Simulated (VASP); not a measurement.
# C (R-3m) in VASP: a series of runs, part 2 of 2

VASP 6.6.1. The steps go on from the part before.

## Step 4: Elastic constants, PBE+D3(BJ)

This run uses another cell than the first one, of 7.88 Å³/atom.

The input, INCAR:

```
PREC     = Accurate       # precision mode
ENCUT    = 600            # plane-wave cutoff, eV
EDIFF    = 1E-8           # SCF threshold, eV
ISMEAR   = 0              # smearing method
SIGMA    = 0.01           # smearing width, eV
LREAL    = F              # projectors in reciprocal space
LASPH    = T              # aspherical terms in the spheres
NELM     = 100            # most SCF steps
ALGO     = Normal         # electronic algorithm
ISIF     = 3              # what is computed and relaxed
LWAVE    = F              # write WAVECAR
LCHARG   = F              # write CHGCAR
GGA      = PE             # functional
IVDW     = 12             # dispersion correction
NBANDS   = 11             # bands
IBRION   = 6              # ionic algorithm
NFREE    = 2            
POTIM    = 0.015          # step
NSW      = 1              # ionic steps
```

The input, KPOINTS:

```
Automatic mesh
0
Gamma
  12 12 12
```

The input, POSCAR:

```
C
1.0
    1.2264699533      0.7081027577      3.0233672474
   -1.2264699533      0.7081027577      3.0233672474
    0.0000000000     -1.4162055154      3.0233672474
C
2
Direct
    0.1664559825      0.1664559825      0.1664559825
    0.8335440175      0.8335440175      0.8335440175
```

Potentials or basis: VASP PAW PBE potentials, release 64 (C).

Run with:

```console
> cat potpaw_PBE.64/C/POTCAR > POTCAR
> mpirun -np 1 vasp_std > vasp.out
```

OUTCAR:

```text
PREC = Accurate
   ENCUT = 600
   EDIFF = 1E-8
   ISMEAR = 0
   LREAL = F
   LASPH = T
   NELM = 100
   ISIF = 3
   GGA = PE
   IVDW = 12
   IBRION = 6
   NFREE = 2
   POTIM = 0.015
   NSW = 1
 IVDW          = 12

 ion  position               nearest neighbor table
   1  0.166  0.166  0.166-   2 1.42   2 1.42   2 1.42
   2  0.834  0.834  0.834-   1 1.42   1 1.42   1 1.42

  LATTYP: Found a trigonal (rhomboedric) cell.
 ALAT       =     3.3386206095
 COS(alpha) =     0.7300957756

  Lattice vectors:

 A1 = (   1.2264699533,   0.7081027577,   3.0233672474)
 A2 = (  -1.2264699533,   0.7081027577,   3.0233672474)
 A3 = (   0.0000000000,  -1.4162055154,   3.0233672474)

Analysis of symmetry for initial positions (statically):
=====================================================================
 Subroutine PRICEL returns:
 Original cell was already a primitive cell.

 Routine SETGRP: Setting up the symmetry group for a
 trigonal (rhombohedral) supercell.

 Subroutine GETGRP returns: Found 12 space group operations
 (whereof 12 operations were pure point group operations)
 out of a pool of 12 trial point group operations.

The static configuration has the point symmetry D_3d.

Analysis of symmetry for dynamics (positions and initial velocities):
[... 711 lines left out ...]
      9      22.3666      0.00000
     10      25.8148      0.00000
     11      29.7570      0.00000

 [... further k-points ...]

------------------------ aborting loop because EDIFF is reached ----------------------------------------

 Edisp (eV)   -0.35232

 E8    (eV) :    -0.1011
[... 25 lines left out ...]
  FREE ENERGIE OF THE ION-ELECTRON SYSTEM (eV)
  ---------------------------------------------------
  free  energy   TOTEN  =       -18.7026491738 eV

  energy  without entropy=      -18.7026491738  energy(sigma->0) =      -18.70264917

 INTERNAL STRAIN TENSORS FROM STRAINED CELLS
 ============================================

 INTERNAL STRAIN TENSOR FOR ION    1 for displacements in x,y,z  (eV/Angst):
          X           Y           Z          XY          YZ          ZX
  --------------------------------------------------------------------------------
  x     0.00000     0.00000     0.00000    13.19658     0.00000     0.16424
  y    13.24048   -13.29502     0.00000    -0.00007     0.16435     0.00026
  z    -0.15272    -0.15182     0.64165     0.00002    -0.00171     0.00003

 INTERNAL STRAIN TENSORS FROM DISPLACED ATOMS
 ============================================

 INTERNAL STRAIN TENSOR FOR ION    1 for displacements in x,y,z  (eV/Angst):
          X           Y           Z          XY          YZ          ZX
  --------------------------------------------------------------------------------
  x     0.00000     0.00000     0.00000    13.21254     0.00000     0.16392
  y    13.21254   -13.21254     0.00000     0.00000     0.16392     0.00000
  z    -0.15134    -0.15134     0.63743     0.00000    -0.00000     0.00000

 INTERNAL STRAIN TENSOR FOR ION    2 for displacements in x,y,z  (eV/Angst):
          X           Y           Z          XY          YZ          ZX
  --------------------------------------------------------------------------------
  x     0.00000     0.00000    -0.00000   -13.21254     0.00000    -0.16392
  y   -13.21254    13.21254    -0.00000    -0.00000    -0.16392     0.00000
  z     0.15134     0.15134    -0.63743     0.00000     0.00000     0.00000

 Eigenvectors and eigenvalues of the dynamical matrix
 ----------------------------------------------------

   1 f  =   47.903422 THz   300.986076 2PiTHz 1597.886153 cm-1   198.112545 meV
             X         Y         Z           dx          dy          dz
      0.000000  0.000000  1.509773     0.000004   -0.707107    0.000000
      0.000000  0.000000  7.560329    -0.000004    0.707107    0.000000
[... 21 lines left out ...]
   6 f  =    0.000000 THz     0.000001 2PiTHz    0.000007 cm-1     0.000001 meV
             X         Y         Z           dx          dy          dz
      0.000000  0.000000  1.509773    -0.205928    0.282545   -0.614623
      0.000000  0.000000  7.560329    -0.205928    0.282545   -0.614623

--------------------------------------------------------------------------------------------------------

 ELASTIC MODULI CONTR FROM IONIC RELAXATION (kBar)
 Direction    XX          YY          ZZ          XY          YZ          ZX
 --------------------------------------------------------------------------------
 XX        -314.9965    314.7086      0.6063     -0.0000     -3.9062     -0.0000
 YY         314.7086   -314.9965      0.6063      0.0000      3.9062      0.0000
 ZZ           0.6063      0.6063     -2.5536     -0.0000      0.0000     -0.0000
 XY          -0.0000      0.0000     -0.0000   -314.8525     -0.0000     -3.9062
 YZ          -3.9062      3.9062      0.0000     -0.0000     -0.0485     -0.0000
 ZX          -0.0000      0.0000     -0.0000     -3.9062     -0.0000     -0.0485
 --------------------------------------------------------------------------------

 TOTAL ELASTIC MODULI (kBar)
 Direction    XX          YY          ZZ          XY          YZ          ZX
 --------------------------------------------------------------------------------
 XX       12628.4193   2633.3607    -53.0935     -0.0000     42.7907     -0.0000
 YY        2633.3607  12628.4193    -53.0935      0.0000    -42.7907      0.0000
 ZZ         -53.0935    -53.0935   1005.8387     -0.0000      0.0000     -0.0000
 XY          -0.0000      0.0000     -0.0000   4997.5293     -0.0000     42.7906
 YZ          42.7907    -42.7907      0.0000     -0.0000    115.9352     -0.0000
 ZX          -0.0000      0.0000     -0.0000     42.7906     -0.0000    115.9354
 --------------------------------------------------------------------------------
```

OSZICAR:

```text
N       E                     dE             d eps       ncg     rms          rms(c)
DAV:   1     0.704639216168E+01    0.70464E+01   -0.49624E+03  4262   0.753E+02
DAV:   2    -0.189297241707E+02   -0.25976E+02   -0.24649E+02  5371   0.140E+02
DAV:   3    -0.195346289349E+02   -0.60490E+00   -0.60381E+00  5154   0.176E+01
[... 172 lines left out ...]
DAV:   3    -0.183503463324E+02    0.62953E-03   -0.18169E-03  4750   0.267E-01    0.155E-02
DAV:   4    -0.183503288828E+02    0.17450E-04   -0.93028E-05  5197   0.767E-02    0.613E-03
DAV:   5    -0.183503267462E+02    0.21367E-05   -0.80061E-06  4939   0.193E-02    0.134E-03
DAV:   6    -0.183503267271E+02    0.19130E-07   -0.37780E-07  5074   0.463E-03    0.551E-04
DAV:   7    -0.183503267229E+02    0.41722E-08   -0.20915E-08  4345   0.102E-03
  17 F= -.18702649E+02 E0= -.18702649E+02  d E =-.951276E-89
```

Wall time 17 min (1 thread of Intel Xeon Platinum 8488C (Sapphire Rapids), shared host); peak memory 0.44 GiB.

Results:

```yaml
Voigt_bulk_modulus: 355 GPa
Highest_phonon_frequency_at_Γ: 1598 cm⁻¹
Dispersion_energy_per_atom: -0.176 eV
```

Phonon frequencies in cm⁻¹ (negative: imaginary):
| q point | frequencies |
| --- | --- |
| (0.000, 0.000, 0.000) | 0 0 0 856 1598 1598 |

Elastic tensor in Voigt notation (GPa, in the Cartesian axes of the cell as first typed):
```
1270  271    2    4    0    0
 271 1270    2   -4    0    0
   2    2  107    0    0    0
   4   -4    0   12    0    0
   0    0    0    0   12    4
   0    0    0    0    4  500
```

Clamped-ion elastic tensor (GPa):
```
1302  239    2    5    0    0
 239 1302    2   -5    0    0
   2    2  107    0    0    0
   5   -5    0   12    0    0
   0    0    0    0   12    5
   0    0    0    0    5  531
```

On the elastic constants: the pressures along x, y and z are 7.2, 7.2 and 6.6 GPa, from the first "in kB" line of OUTCAR. VASP's IBRION = 6 tables leave the pressure out of the nine constants of the upper-left block (C11, C12, …, C33). This is a convention, and it matters only for a stressed cell: the moduli and the test of stability need the slopes of stress against strain, which include it. So each of those nine had the mean of the pressures along its two axes added, and the others, such as C44, are unchanged. For a stress that isn't hydrostatic this is approximate, and the constants may still be off by about 0.57 GPa. That makes C11 1270 GPa in place of 1263, and the Voigt bulk modulus 355 GPa in place of 348. The table in the OUTCAR excerpt is as VASP printed it.

Caveat: the cell is under stress, which shifts elastic constants.
